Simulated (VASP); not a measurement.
Set up this calculation in VASP 6.6.1, as the native input.

- Task: single point
- Functional: r2SCAN
- Potentials or basis: VASP PAW PBE potentials, release 64 (O, C, H)
- Cutoff: 580 eV
- k mesh: 1 × 1 × 1
- Occupations: fermi-dirac, width 0.05 eV
- Spin: no spin polarisation
- Dipole correction: no
- Further INCAR settings: ALGO = Normal; EDIFF = 1e-06; NBANDS = 54

H2CO:

```
O C H
1.0
     7.15309    0.00000    0.00000
     0.00000    7.15309    0.00000
     0.00000    0.00000    7.15309
O C H
6 6 12
Direct
  0.44101 0.28704 0.03797
  0.21609 0.39980 0.47202
  0.77968 0.51302 0.32362
  0.23559 0.86867 0.56683
  0.89289 0.00099 0.08517
  0.80811 0.20994 0.67104
  0.46820 0.23514 0.88372
  0.14391 0.36503 0.31735
  0.68828 0.38381 0.34043
  0.37370 0.75896 0.60544
  0.80836 0.85360 0.06764
  0.96673 0.21928 0.73795
  0.44400 0.33251 0.75756
  0.51023 0.08750 0.86465
  0.12711 0.45515 0.18614
  0.03115 0.23766 0.30478
  0.52598 0.40805 0.37708
  0.69598 0.22930 0.32098
  0.51231 0.76504 0.53356
  0.34768 0.62647 0.70055
  0.86112 0.71959 0.98480
  0.66236 0.84756 0.13308
  0.99551 0.32585 0.85331
  0.07135 0.11026 0.69975
```

One way to write it, as run:

POSCAR

```
H2CO
1.0
    7.1530900000      0.0000000000      0.0000000000
    0.0000000000      7.1530900000      0.0000000000
    0.0000000000      0.0000000000      7.1530900000
O C H
6 6 12
Direct
    0.4410122059      0.2870367911      1.0379710027
    0.2160884317      0.3997992476      0.4720197845
    0.7796770347      0.5130230432      0.3236223786
    0.2355904931      0.8686735383      0.5668319565
    0.8928868503      1.0009939760      0.0851659912
   -0.1918890997      0.2099372439      0.6710386700
    0.4682032520      0.2351431339      0.8837159885
    0.1439098348      0.3650310565      0.3173453710
    0.6882759758      0.3838061593      0.3404263053
    0.3736986393      0.7589587157      0.6054446400
    0.8083639378      0.8536031282      0.0676351059
   -0.0332723341      0.2192758654      0.7379468174
    0.4440039200      0.3325136410      0.7575607185
    0.5102270487      0.0875006466      0.8646473063
    0.1271059081      0.4551459579      0.1861433311
    0.0311473783      0.2376595290      0.3047773759
    0.5259824775      0.4080474312      0.3770817926
    0.6959789406      0.2292995055      0.3209801638
    0.5123100646      0.7650400037      0.5335596225
    0.3476819109      0.6264705183      0.7005503915
    0.8611243533      0.7195911138     -0.0151962299
    0.6623571072      0.8475637801      0.1330753562
   -0.0044875711      0.3258451942      0.8533095487
    0.0713537786      0.1102600415      0.6997535331
```

INCAR.step1

```
SYSTEM = H2CO
ALGO = Normal ; EDIFF = 1E-5
ENCUT = 580 ; GGA = PE
GGA_COMPAT = .False. ; ISMEAR = -1
LASPH = .True. ; LCHARG = .False.
LREAL = .False. ; LWAVE = .True.
NBANDS = 54 ; NELM = 120
PREC = Accurate ; SIGMA = 0.05
```

INCAR.step2

```
SYSTEM = H2CO
ALGO = Normal ; EDIFF = 1E-6
ENCUT = 580 ; GGA_COMPAT = .False.
ISIF = 2 ; ISMEAR = -1
ISTART = 1 ; LASPH = .True.
LCHARG = .False. ; LMIXTAU = .True.
LREAL = .False. ; LWAVE = .False.
METAGGA = R2SCAN ; NBANDS = 54
NELM = 120 ; PREC = Accurate
SIGMA = 0.05
```

KPOINTS

```
k-points
0
Gamma
  1 1 1
  0 0 0
```

Potentials or basis: VASP PAW PBE potentials, release 64 (O, C, H).

Launch:

```console
$ cat potpaw_PBE.64/O/POTCAR potpaw_PBE.64/C/POTCAR potpaw_PBE.64/H/POTCAR > POTCAR
$ cp INCAR.step1 INCAR
$ mpirun -np 1 vasp_gam > vasp.out
$ cp INCAR.step2 INCAR
$ mpirun -np 1 vasp_gam > vasp.out
```

It gave:

The pressure is -2.8 GPa. The largest force is 10.009 eV/Å.

Caveat: the k points lie up to 0.88 Å⁻¹ apart, too coarse for converged energies, forces and pressures; the PAW data sets were made with another functional, which shifts forces and pressure a little.

Wall time 6.3 min on 1 thread of Intel(R) Xeon(R) Processor (Emerald Rapids), with other jobs on the host, peak memory 0.45 GiB.
